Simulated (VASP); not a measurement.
# Au (Cmcm) in VASP: a series of runs, part 2 of 2

VASP 6.6.1. The steps go on from the part before.

### Step 4. Single point, PBE

This run uses another cell than the first one, of 17.65 Å³/atom.

INCAR reads:

```
SYSTEM = Au
PREC = Accurate ; ENCUT = 500
EDIFF = 1E-6 ; ISMEAR = -1
SIGMA = 0.05 ; LREAL = .False.
LASPH = .True. ; NELM = 120
ALGO = Normal ; ISIF = 2
LWAVE = .False. ; LCHARG = .True.
GGA = PE ; LELF = .True.
LVHAR = .True. ; NBANDS = 18
GGA_COMPAT = .False.
```

KPOINTS reads:

```
regular mesh
0
Gamma
  20 20 11
  0 0 0
```

POSCAR reads:

```
Au
1.0
    1.4113099650     -2.5559330250      0.0000000000
    1.4113099650      2.5559330250      0.0000000000
    0.0000000000      0.0000000000      4.8931696100
Au
2
Direct
    0.3346720300      0.6653279700      0.2500000000
    0.6653279700      0.3346720300      0.7500000000
```

Potentials or basis: VASP PAW PBE potentials, release 64 (Au).

Launch:

```bash
$ cat potpaw_PBE.64/Au/POTCAR > POTCAR
$ mpirun -np 1 vasp_std > vasp.out
```

OUTCAR:

```text
SYSTEM = Au
   PREC = Accurate
   ENCUT = 500
   EDIFF = 1E-6
   ISMEAR = -1
   LREAL = .False.
   LASPH = .True.
   NELM = 120
   ISIF = 2
   GGA = PE

 ion  position               nearest neighbor table
   1  0.335  0.665  0.250-   2 2.95   2 2.95   2 2.95   2 2.95   2 2.97   2 2.97
   2  0.665  0.335  0.750-   1 2.95   1 2.95   1 2.95   1 2.95   1 2.97   1 2.97

  LATTYP: Found a base centered orthorhombic cell.
 ALAT       =     2.8226199300
 B/A-ratio  =     1.8110359088
 C/A-ratio  =     1.7335559627

  Lattice vectors:

 A1 = (   1.4113099650,  -2.5559330250,   0.0000000000)
 A2 = (   1.4113099650,   2.5559330250,   0.0000000000)
 A3 = (   0.0000000000,   0.0000000000,   4.8931696100)

Analysis of symmetry for initial positions (statically):
=====================================================================
 Subroutine PRICEL returns:
 Original cell was already a primitive cell.

 Routine SETGRP: Setting up the symmetry group for a
 base centered orthorhombic supercell.

 Subroutine GETGRP returns: Found  8 space group operations
 (whereof  4 operations were pure point group operations)
 out of a pool of  8 trial point group operations.

The static configuration has the point symmetry C_2h.
 The point group associated with its full space group is D_2h.

Analysis of symmetry for dynamics (positions and initial velocities):
=====================================================================
 Subroutine PRICEL returns:
 Original cell was already a primitive cell.

 Routine SETGRP: Setting up the symmetry group for a
 base centered orthorhombic supercell.

 Subroutine GETGRP returns: Found  8 space group operations
 (whereof  4 operations were pure point group operations)
 out of a pool of  8 trial point group operations.

The dynamic configuration has the point symmetry C_2h.
 The point group associated with its full space group is D_2h.

[... 114 lines left out ...]
   EFERMI_NEDOS =   21; number of points for ismear=-14 and -15
   IALGO  =     38    algorithm
   IMIX   =      4    mixing-type and parameters
     AMIX     =   0.40;   BMIX     =  1.00
     AMIX_MAG =   1.60;   BMIX_MAG =  1.00
  volume/ion in A,a.u.               =      17.65       119.11
  Fermi-wavevector in a.u.,A,eV,Ry     =   1.398358  2.642513 26.604898  1.955405
  Thomas-Fermi vector in A             =   2.521524
   LORBIT       =      0    0 simple, 1 ext, 2 COOP (PROOUT), +10 PAW based schemes
   GGA     = PE    functional components
   LHFCALC =     F    Hartree Fock is set to
   AEXX    =    0.0000 exact exchange contribution
   IVDW    =     0    specifies the selected vdW correction
   LEPSILON=     F    determine dielectric tensor
   LRPA    =     F    only Hartree local field effects (RPA)
 non-spin polarized calculation
  energy-cutoff  :      500.00
  volume of cell :       35.30
 maximum number of plane-waves:       911
 NGX is ok and might be reduce to    24

 number of electron      21.9999996 magnetization

 Free energy of the ion-electron system (eV)
  ---------------------------------------------------
  ext. energy  EPLUGINS =         0.00000000
  ---------------------------------------------------
  free energy    TOTEN  =        -6.41861090 eV

  energy without entropy =       -6.41426710  energy(sigma->0) =       -6.41643900

 E-fermi :   8.9056     XC(G=0): -12.5047

 val. band max:        8.8988712798   @ k =   0.2500   0.0500   0.2727
 cond. band min:       8.9063676201   @ k =   0.5000   0.4000   0.3636
 fundamental gap:      0.0074963403
 Fermi energy:         8.9056493610

 k-point     1 :       0.0000    0.0000    0.0000
  band No.  band energies     occupation
      1      -0.5933      2.00000
      2       1.7767      2.00000
      3       4.1433      2.00000
      4       4.1992      2.00000
      5       4.5324      2.00000
      6       4.7750      2.00000
[... 481 lines left out ...]
      5       4.5993      2.00000
      6       4.6535      2.00000
[... 10 lines left out ...]
     17      22.8552      0.00000
     18      24.6862      0.00000

 [... further k-points ...]

------------------------ aborting loop because EDIFF is reached ----------------------------------------

  FORCE on cell =-STRESS in cart. coord.  units (eV):
  Direction    XX          YY          ZZ          XY          YZ          ZX
  --------------------------------------------------------------------------------------
  -------------------------------------------------------------------------------------
  Total        1.0240467      0.5176493      0.3974969      0.0000000      0.0000000      0.0000000
  in kB       46.4770120     23.4938415     18.0406511      0.0000000      0.0000000      0.0000000
  external PRESSURE =      29.3371682 kB  Pullay stress =       0.0000000 kB

 VOLUME and BASIS-vectors are now :
 -----------------------------------------------------------------------------
  energy-cutoff  :      500.00
  volume of cell :       35.30
      direct lattice vectors                 reciprocal lattice vectors
     1.411309965 -2.555933025  0.000000000     0.354280783 -0.195623279  0.000000000
     1.411309965  2.555933025  0.000000000     0.354280783  0.195623279  0.000000000
     0.000000000  0.000000000  4.893169610     0.000000000  0.000000000  0.204366511

 POSITION                                       TOTAL-FORCE (eV/Angst)
 -----------------------------------------------------------------------------------
      1.41131      0.84513      1.22329         0.000000     -0.016572      0.000000
      1.41131     -0.84513      3.66988         0.000000      0.016572     -0.000000
 -----------------------------------------------------------------------------------
    total drift:                               -0.000000     -0.000000     -0.000000

  FREE ENERGIE OF THE ION-ELECTRON SYSTEM (eV)
  ---------------------------------------------------
  free  energy   TOTEN  =        -6.4186108953 eV

  energy  without entropy=       -6.4142671007  energy(sigma->0) =       -6.41643900
```

OSZICAR:

```text
N       E                     dE             d eps       ncg     rms          rms(c)
DAV:   1     0.120183852684E+03    0.12018E+03   -0.11455E+04 24008   0.115E+03
DAV:   2    -0.490141155588E+01   -0.12509E+03   -0.11936E+03 25480   0.255E+02
DAV:   3    -0.694076047791E+01   -0.20393E+01   -0.20274E+01 28148   0.328E+01
DAV:   4    -0.694956468613E+01   -0.88042E-02   -0.88032E-02 26346   0.228E+00
DAV:   5    -0.694964559777E+01   -0.80912E-04   -0.80911E-04 26620   0.233E-01    0.119E+01
DAV:   6    -0.645507194067E+01    0.49457E+00   -0.94253E-01 24850   0.889E+00    0.773E+00
DAV:   7    -0.642252004523E+01    0.32552E-01   -0.96812E-02 26516   0.283E+00    0.331E+00
DAV:   8    -0.641861679029E+01    0.39033E-02   -0.75838E-03 24932   0.699E-01    0.333E-01
DAV:   9    -0.641859667966E+01    0.20111E-04   -0.31178E-05 27134   0.468E-02    0.233E-02
DAV:  10    -0.641861118270E+01   -0.14503E-04   -0.66489E-06 26542   0.247E-02    0.559E-03
DAV:  11    -0.641861089534E+01    0.28736E-06   -0.14103E-07 13620   0.296E-03
   1 F= -.64186109E+01 E0= -.64164390E+01  d E =-.434379E-02
```

Wall time 5.4 min (1 thread of Oxide Virtual Turin-like, shared host); peak memory 0.38 GiB.

What came out:

| Property | Result |
| --- | --- |
| Free energy | -6.4186 eV |
| Pressure | 2.9 GPa |
| Largest force | 0.017 eV/Å |
| Band gap on the k mesh | zero (bands 11 and 12 overlap by 6.07 eV) |

Forces in eV/Å, atoms in the order of the input:
```
Au   0.000 -0.017  0.000
Au   0.000  0.017  0.000
```

Levels at points of the mesh, in eV from the Fermi level:
```
           k point  band 9  band 10  band 11  band 12  band 13  band 14
(0.00, 0.00, 0.00)   -3.34    -2.21    -2.14    -1.05     2.38    14.54
(0.50, 0.00, 0.00)   -1.83    -1.68     0.49     1.72     5.74     7.23
(0.50, 0.50, 0.00)   -1.91    -1.74     0.21     1.24     5.35     6.75
```

Caveat: spin-orbit coupling is left out, which moves the levels of the heavy elements.

### Step 5. The runs side by side

| cell | gap on the mesh (eV) | pressure (GPa) | largest force (eV/Å) |
| --- | --- | --- | --- |
| a = 2.860, b = 2.860, c = 4.793 Å, angles 90.0, 90.0, 122.2°, 2 atoms | none | 14.3 | 0.03 |
| a = 2.890, b = 2.890, c = 4.844 Å, angles 90.0, 90.0, 122.2°, 2 atoms | none | 8.1 | 0.02 |
| a = 2.920, b = 2.920, c = 4.893 Å, angles 90.0, 90.0, 122.2°, 2 atoms | none | 2.9 | 0.02 |

Alike in all rows: task single point; level PBE; potentials or basis VASP PAW PBE potentials, release 64 (Au); no spin polarisation; k mesh 20 × 20 × 11; cutoff (eV) 500; smearing fermi-dirac 0.05 eV.

Caveats: spin-orbit coupling is left out, which moves the levels of the heavy elements; the stress differs along the axes, from 12 to 17 GPa (at least some runs); the cell stands under pressure (at least some runs).

Total energies depend on the potentials used, so only differences within one code and one set of settings carry meaning.
